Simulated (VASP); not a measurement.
# TiTe2 in VASP: settings compared

TiTe2 is run at these levels: PBE, r2SCAN; tasks: single point.

Program: VASP 6.6.1. These are calculated values, not measurements. Logs are shortened: lines on timing, memory, paths and dates and some standing lists are left out, and cuts for length are marked.

**1. The cell of the first run**

The cell holds a slab with vacuum, 3 atoms: a = 3.767 Å, b = 3.767 Å, c = 31.574 Å, α = 90.00°, β = 90.00°, γ = 120.00°.

**2. Single point, PBE**

Contents of INCAR:

```
ALGO = Normal ; DIPOL = 0.5 0.5 0.285
EDIFF = 1E-7 ; ENCUT = 520
GGA = PE ; IDIPOL = 3
ISIF = 2 ; ISMEAR = 0
LASPH = True ; LCHARG = True
LDIPOL = True ; LELF = True
LREAL = False ; LVACPOTAV = True
LVHAR = True ; LWAVE = False
NBANDS = 19 ; NELM = 100
PREC = Accurate ; SIGMA = 0.01
```

Contents of KPOINTS:

```
k-points
0
Gamma
  12 12 1
```

Contents of POSCAR:

```
TiTe2
1.0
    3.7673811058      0.0000000000      0.0000000000
   -1.8836905529      3.2626477434      0.0000000000
    0.0000000000      0.0000000000     31.5739865632
Ti Te
1 2
Direct
    0.3333333333      0.6666666667      0.2850447783
    0.6666666667      0.3333333333      0.3408505315
    0.6666666667      0.3333333333      0.2292390251
```

Potentials or basis: VASP PAW PBE potentials, release 64 (Ti_sv, Te).

Started as:

```
cat potpaw_PBE.64/Ti_sv/POTCAR potpaw_PBE.64/Te/POTCAR > POTCAR
mpirun -np 1 vasp_std > vasp.out
```

OUTCAR:

```text
EDIFF = 1E-7
   ENCUT = 520
   GGA = PE
   ISIF = 2
   ISMEAR = 0
   LASPH = True
   LREAL = False
   NELM = 100
   PREC = Accurate

 ion  position               nearest neighbor table
   1  0.333  0.667  0.285-   3 2.80   2 2.80   3 2.80   2 2.80   3 2.80   2 2.80
   2  0.667  0.333  0.341-   1 2.80   1 2.80   1 2.80   3 3.52
   3  0.667  0.333  0.229-   1 2.80   1 2.80   1 2.80   2 3.52

  LATTYP: Found a hexagonal cell.
 ALAT       =     3.7673811058
 C/A-ratio  =     8.3808846720

  Lattice vectors:

 A1 = (   3.7673811058,   0.0000000000,   0.0000000000)
 A2 = (  -1.8836905529,   3.2626477434,   0.0000000000)
 A3 = (   0.0000000000,   0.0000000000,  31.5739865632)

Analysis of symmetry for initial positions (statically):
=====================================================================
 Subroutine PRICEL returns:
 Original cell was already a primitive cell.

 Routine SETGRP: Setting up the symmetry group for a
 hexagonal supercell.

 Subroutine GETGRP returns: Found 12 space group operations
 (whereof  6 operations were pure point group operations)
 out of a pool of 24 trial point group operations.

The static configuration has the point symmetry C_3v.
 The point group associated with its full space group is D_3h.

Analysis of symmetry for dynamics (positions and initial velocities):
=====================================================================
 Subroutine PRICEL returns:
 Original cell was already a primitive cell.

 Routine SETGRP: Setting up the symmetry group for a
 hexagonal supercell.

 Subroutine GETGRP returns: Found 12 space group operations
 (whereof  6 operations were pure point group operations)
 out of a pool of 24 trial point group operations.

The dynamic configuration has the point symmetry C_3v.
 The point group associated with its full space group is D_3h.

 Subroutine INISYM returns: Found 12 space group operations
 (whereof  6 operations are pure point group operations),
 and found     1 'primitive' translations

----------------------------------------------------------------------------------------

                                     Primitive cell

  volume of cell :     388.0960

  direct lattice vectors                    reciprocal lattice vectors
     3.767381106  0.000000000  0.000000000     0.265436379  0.153249765  0.000000000
    -1.883690553  3.262647743  0.000000000     0.000000000  0.306499530  0.000000000
     0.000000000  0.000000000 31.573986563     0.000000000  0.000000000  0.031671642

  length of vectors
     3.767381106  3.767381106 31.573986563     0.306499530  0.306499530  0.031671642

  position of ions in fractional coordinates (direct lattice)
     0.333333333  0.666666667  0.285044778
     0.666666667  0.333333333  0.340850532
     0.666666667  0.333333333  0.229239025

  ion indices of the primitive-cell ions
   primitive index   ion index
                 1           1
                 2           2
                 3           3

----------------------------------------------------------------------------------------

 KPOINTS: k-points

Automatic generation of k-mesh.
 Grid dimensions read from file:
 generate k-points for:   12   12    1

 Generating k-lattice:

  Cartesian coordinates                     Fractional coordinates (reciprocal lattice)
     0.022119698  0.012770814  0.000000000     0.083333333  0.000000000  0.000000000
     0.000000000  0.025541628  0.000000000     0.000000000  0.083333333  0.000000000
     0.000000000  0.000000000  0.031671642     0.000000000  0.000000000  1.000000000

  Length of vectors
     0.025541628  0.025541628  0.031671642

  Shift w.r.t. Gamma in fractional coordinates (k-lattice)
     0.000000000  0.000000000  0.000000000

 Subroutine IBZKPT returns following result:
 ===========================================

 Found     19 irreducible k-points:

 Following reciprocal coordinates:
            Coordinates               Weight
  0.000000  0.000000  0.000000      1.000000
  0.083333  0.000000  0.000000      6.000000
  0.166667  0.000000  0.000000      6.000000
  0.250000 -0.000000  0.000000      6.000000
  0.333333  0.000000  0.000000      6.000000
  0.416667 -0.000000  0.000000      6.000000
[... 11 lines left out ...]
  0.333333  0.250000  0.000000     12.000000
  0.333333  0.333333  0.000000      2.000000
   k-points           NKPTS =     19   k-points in BZ     NKDIM =     19   number of bands    NBANDS=     19
   number of dos      NEDOS =    301   number of ions     NIONS =      3
   total plane-waves  NPLWV = 188160
   dimension x,y,z NGX =    28 NGY =   28 NGZ =  240
   dimension x,y,z NGXF=    56 NGYF=   56 NGZF=  480
   ions per type =               1   2
   NGX,Y,Z   is equivalent  to a cutoff of  12.36, 12.36, 12.64 a.u.
   NGXF,Y,Z  is equivalent  to a cutoff of  24.71, 24.71, 25.27 a.u.
 SYSTEM =  unknown system
   PREC   = accura    normal or accurate (medium, high low for compatibility)
   ISTART =      0    job   : 0-new  1-cont  2-samecut
   ICHARG =      2    charge: 1-file 2-atom 10-const
   ISPIN  =      1    spin polarized calculation?
   LNONCOLLINEAR =      F non collinear calculations
   LSORBIT =      F    spin-orbit coupling
   LASPH  =      T    aspherical Exc in radial PAW
   ENCUT  =  520.0 eV  38.22 Ry    6.18 a.u.   7.00  7.00 58.71*2*pi/ulx,y,z
   NELM   =    100;   NELMIN=  2; NELMDL= -5     # of ELM steps
   EDIFF  = 0.1E-06   stopping-criterion for ELM
   LREAL  =      F    real-space projection
   EDIFFG = 0.1E-05   stopping-criterion for IOM
   NSW    =      0    number of steps for IOM
   IBRION =     -1    ionic relax: 0-MD 1-quasi-New 2-CG
   NFREE  =      0    steps in history (QN), initial steepest desc. (CG)
   ISIF   =      2    stress and relaxation
   ISYM   =      2    0-nonsym 1-usesym 2-fastsym
   POTIM  = 0.5000    time-step for ionic-motion
   TEBEG  =    0.0;   TEEND  =   0.0 temperature during run
   PSTRESS=    0.0 pullay stress
   NELECT =      24.0000    total number of electrons
   NUPDOWN=      -1.0000    fix difference up-down
   EMIN   =  10.00;   EMAX   =-10.00  energy-range for DOS
   EFERMI =   0.00;   METHOD = LEGACY
   ISMEAR =     0;   SIGMA  =   0.01  broadening in eV -4-tet -1-fermi 0-gaus
   EFERMI_NEDOS =   21; number of points for ismear=-14 and -15
   IALGO  =     38    algorithm
   IMIX   =      4    mixing-type and parameters
     AMIX     =   0.40;   BMIX     =  1.00
     AMIX_MAG =   1.60;   BMIX_MAG =  1.00
  volume/ion in A,a.u.               =     129.37       873.00
  Fermi-wavevector in a.u.,A,eV,Ry     =   0.647389  1.223388  5.702377  0.419113
  Thomas-Fermi vector in A             =   1.715681
   LORBIT       =      0    0 simple, 1 ext, 2 COOP (PROOUT), +10 PAW based schemes
   GGA     = PE    functional components
   LHFCALC =     F    Hartree Fock is set to
   AEXX    =    0.0000 exact exchange contribution
   IVDW    =     0    specifies the selected vdW correction
   LEPSILON=     F    determine dielectric tensor
   LRPA    =     F    only Hartree local field effects (RPA)
 non-spin polarized calculation
 Gauss-broadening in eV      SIGMA  =   0.01
  energy-cutoff  :      520.00
  volume of cell :      388.10
 maximum number of plane-waves:     10495
 NGX is ok and might be reduce to    28
   NGX = 13   NGY = 13   NGZ =117

 dipolmoment           0.000000      0.000000     -0.000006 electrons x Angstroem

 number of electron      24.0000001 magnetization

 dipolmoment           0.000000      0.000000      0.000002 electrons x Angstroem

 Free energy of the ion-electron system (eV)
  ---------------------------------------------------
  ext. energy  EPLUGINS =         0.00000000
  ---------------------------------------------------
  free energy    TOTEN  =       -15.87594115 eV

  energy without entropy =      -15.87594115  energy(sigma->0) =      -15.87594115

 E-fermi :  -2.8230     XC(G=0):  -2.4371

 val. band max:       -2.9688566285   @ k =   0.0000   0.0000   0.0000
 cond. band min:      -2.7187495862   @ k =   0.4167  -0.0000   0.0000
 fundamental gap:      0.2501070424
 Fermi energy:        -2.8229508882

 k-point     1 :       0.0000    0.0000    0.0000
  band No.  band energies     occupation
      1     -60.0260      2.00000
      2     -36.3191      2.00000
      3     -36.3191      2.00000
      4     -36.1653      2.00000
      5     -14.5597      2.00000
      6     -13.6281      2.00000
[... 11 lines left out ...]
     18       1.6174      0.00000
     19       2.0924      0.00000

 k-point     2 :       0.0833    0.0000    0.0000
  band No.  band energies     occupation
      1     -60.0258      2.00000
      2     -36.3219      2.00000
      3     -36.3197      2.00000
      4     -36.1647      2.00000
      5     -14.4893      2.00000
      6     -13.5731      2.00000
[... 11 lines left out ...]
     18       1.8074      0.00000
     19       2.1958      0.00000

 k-point     3 :       0.1667    0.0000    0.0000
  band No.  band energies     occupation
      1     -60.0252      2.00000
      2     -36.3294      2.00000
      3     -36.3215      2.00000
      4     -36.1630      2.00000
      5     -14.2866      2.00000
      6     -13.4148      2.00000
[... 11 lines left out ...]
     18       2.1175      0.00000
     19       2.4846      0.00000

 k-point     4 :       0.2500   -0.0000    0.0000
  band No.  band energies     occupation
      1     -60.0245      2.00000
      2     -36.3397      2.00000
      3     -36.3239      2.00000
      4     -36.1607      2.00000
      5     -13.9794      2.00000
      6     -13.1762      2.00000
[... 11 lines left out ...]
     18       2.4636      0.00000
     19       2.9355      0.00000

 k-point     5 :       0.3333    0.0000    0.0000
  band No.  band energies     occupation
      1     -60.0237      2.00000
      2     -36.3499      2.00000
      3     -36.3263      2.00000
      4     -36.1583      2.00000
      5     -13.6243      2.00000
      6     -12.9036      2.00000
[... 11 lines left out ...]
     18       2.2475      0.00000
     19       3.0509      0.00000

 k-point     6 :       0.4167   -0.0000    0.0000
  band No.  band energies     occupation
      1     -60.0232      2.00000
      2     -36.3574      2.00000
      3     -36.3280      2.00000
      4     -36.1567      2.00000
      5     -13.3201      2.00000
      6     -12.6742      2.00000
[... 11 lines left out ...]
     18       1.4941      0.00000
     19       3.1990      0.00000

 k-point     7 :       0.5000   -0.0000    0.0000
  band No.  band energies     occupation
      1     -60.0230      2.00000
      2     -36.3601      2.00000
      3     -36.3287      2.00000
      4     -36.1560      2.00000
      5     -13.1958      2.00000
      6     -12.5821      2.00000
[... 11 lines left out ...]
     18       1.1929      0.00000
     19       3.0786      0.00000

 k-point     8 :       0.0833    0.0833    0.0000
  band No.  band energies     occupation
      1     -60.0254      2.00000
      2     -36.3269      2.00000
      3     -36.3211      2.00000
      4     -36.1635      2.00000
      5     -14.3527      2.00000
      6     -13.4664      2.00000
[... 146 lines left out ...]
 k-point    15 :       0.3333    0.1667    0.0000
  band No.  band energies     occupation
      1     -60.0230      2.00000
      2     -36.3551      2.00000
      3     -36.3337      2.00000
      4     -36.1560      2.00000
      5     -13.2174      2.00000
      6     -12.5916      2.00000
[... 11 lines left out ...]
     18       1.8112      0.00000
     19       3.7514      0.00000

 k-point    16 :       0.4167    0.1667    0.0000
  band No.  band energies     occupation
      1     -60.0228      2.00000
      2     -36.3569      2.00000
      3     -36.3348      2.00000
      4     -36.1555      2.00000
      5     -13.1085      2.00000
      6     -12.5098      2.00000
[... 11 lines left out ...]
     18       1.4960      0.00000
     19       3.7212      0.00000

 k-point    17 :       0.2500    0.2500    0.0000
  band No.  band energies     occupation
      1     -60.0230      2.00000
      2     -36.3527      2.00000
      3     -36.3361      2.00000
      4     -36.1560      2.00000
      5     -13.2245      2.00000
      6     -12.5947      2.00000
[... 11 lines left out ...]
     18       2.1704      0.00000
     19       3.2179      0.00000

 k-point    18 :       0.3333    0.2500    0.0000
  band No.  band energies     occupation
      1     -60.0227      2.00000
      2     -36.3534      2.00000
      3     -36.3400      2.00000
      4     -36.1552      2.00000
      5     -13.0576      2.00000
      6     -12.4672      2.00000
[... 11 lines left out ...]
     18       1.7703      0.00000
     19       2.8724      0.00000

 k-point    19 :       0.3333    0.3333    0.0000
  band No.  band energies     occupation
      1     -60.0226      2.00000
      2     -36.3510      2.00000
      3     -36.3441      2.00000
      4     -36.1549      2.00000
      5     -12.9977      2.00000
      6     -12.4201      2.00000
[... 11 lines left out ...]
     18       1.8008      0.00000
     19       2.4549      0.00000

------------------------ aborting loop because EDIFF is reached ----------------------------------------

 vacuum level on the upper side and lower side of the slab       (xc-potential included)        -0.134        -0.129

  FORCE on cell =-STRESS in cart. coord.  units (eV):
  Direction    XX          YY          ZZ          XY          YZ          ZX
  --------------------------------------------------------------------------------------
  -------------------------------------------------------------------------------------
  Total       -0.0886025     -0.0886025      0.7247490      0.0000000     -0.0000000      0.0000000
  in kB       -0.3657778     -0.3657778      2.9919827      0.0000000     -0.0000000      0.0000000
  external PRESSURE =       0.7534757 kB  Pullay stress =       0.0000000 kB

 VOLUME and BASIS-vectors are now :
 -----------------------------------------------------------------------------
  energy-cutoff  :      520.00
  volume of cell :      388.10
      direct lattice vectors                 reciprocal lattice vectors
     3.767381106  0.000000000  0.000000000     0.265436379  0.153249765  0.000000000
    -1.883690553  3.262647743  0.000000000     0.000000000  0.306499530  0.000000000
     0.000000000  0.000000000 31.573986563     0.000000000  0.000000000  0.031671642

 POSITION                                       TOTAL-FORCE (eV/Angst)
 -----------------------------------------------------------------------------------
     -0.00000      2.17510      9.00000        -0.000000     -0.000000     -0.000000
      1.88369      1.08755     10.76201         0.000000      0.000000      0.208550
      1.88369      1.08755      7.23799         0.000000      0.000000     -0.208550
 -----------------------------------------------------------------------------------
    total drift:                                0.000000     -0.000000      0.000025

  FREE ENERGIE OF THE ION-ELECTRON SYSTEM (eV)
  ---------------------------------------------------
  free  energy   TOTEN  =       -15.8759411465 eV

  energy  without entropy=      -15.8759411465  energy(sigma->0) =      -15.87594115

 vacuum level on the upper side and lower side of the slab         2.443         2.443
```

Run time: 3.6 min. Hardware: 1 thread of AMD EPYC 7R13 (Zen 3), shared host; peak memory 0.5 GiB.

What came out:

```
Free energy                            : -15.8759 eV
Largest force                          : 0.209 eV/Å
Band gap on the k mesh                 : 0.25 eV (least direct gap 0.62 eV)
Ionisation potential of the upper face : 5.41 eV
```

Forces in eV/Å, atoms in the order of the input:
```
Ti   0.000  0.000  0.000
Te   0.000  0.000  0.209
Te   0.000  0.000 -0.209
```

Caveat: spin-orbit coupling is left out, which moves the levels of the heavy elements.

**3. Single point, r2SCAN**

POSCAR is that of step 2.

Contents of INCAR.step1:

```
PREC = Accurate
ENCUT = 520
ISMEAR = 0
SIGMA = 0.01
LREAL = False
LASPH = True
NELM = 100
LDIPOL = True
IDIPOL = 3
DIPOL = 0.5 0.5 0.285
NBANDS = 19
GGA = PE
ALGO = Normal
EDIFF = 1E-4
LWAVE = True
LCHARG = False
```

Contents of INCAR.step2:

```
PREC = Accurate
ENCUT = 520
EDIFF = 1E-7
ISMEAR = 0
SIGMA = 0.01
LREAL = False
LASPH = True
NELM = 100
ALGO = Normal
ISIF = 2
LWAVE = False
LCHARG = False
LDIPOL = True
IDIPOL = 3
DIPOL = 0.5 0.5 0.285
METAGGA = R2SCAN
LMIXTAU = True
NBANDS = 19
ISTART = 1
```

Contents of KPOINTS:

```
Automatic mesh
0
Gamma
  12 12 1
```

Potentials or basis: VASP PAW PBE potentials, release 64 (Ti_sv, Te).

Started as:

```
cat potpaw_PBE.64/Ti_sv/POTCAR potpaw_PBE.64/Te/POTCAR > POTCAR
cp INCAR.step1 INCAR
mpirun -np 1 vasp_std > vasp.out
cp INCAR.step2 INCAR
mpirun -np 1 vasp_std > vasp.out
```

Run time: 15 min. Hardware: 1 thread of AMD EPYC 7R13 (Zen 3), shared host; peak memory 0.54 GiB.

The run converged. Its results:

| Property | Result |
| --- | --- |
| Free energy | -65.9007 eV |
| Largest force | 0.030 eV/Å |
| Band gap on the k mesh | 0.56 eV (least direct gap 0.94 eV) |

Forces in eV/Å, atoms in the order of the input:
```
Ti   0.000  0.000  0.000
Te   0.000  0.000  0.030
Te   0.000  0.000 -0.030
```

Levels at points of the mesh, in eV from the valence-band top:
```csv
k point,band 9,band 10,band 11,band 12,band 13,band 14,band 15,band 16
"(0.00, 0.00, 0.00)",-0.71,-0.71,0.00,0.00,1.39,3.03,3.03,3.26
"(0.50, 0.00, 0.00)",-2.56,-1.27,-0.52,-0.38,0.57,1.95,2.35,3.43
```

Caveat: the PAW data sets were made with another functional, which shifts forces and pressure a little; spin-orbit coupling is left out, which moves the levels of the heavy elements.
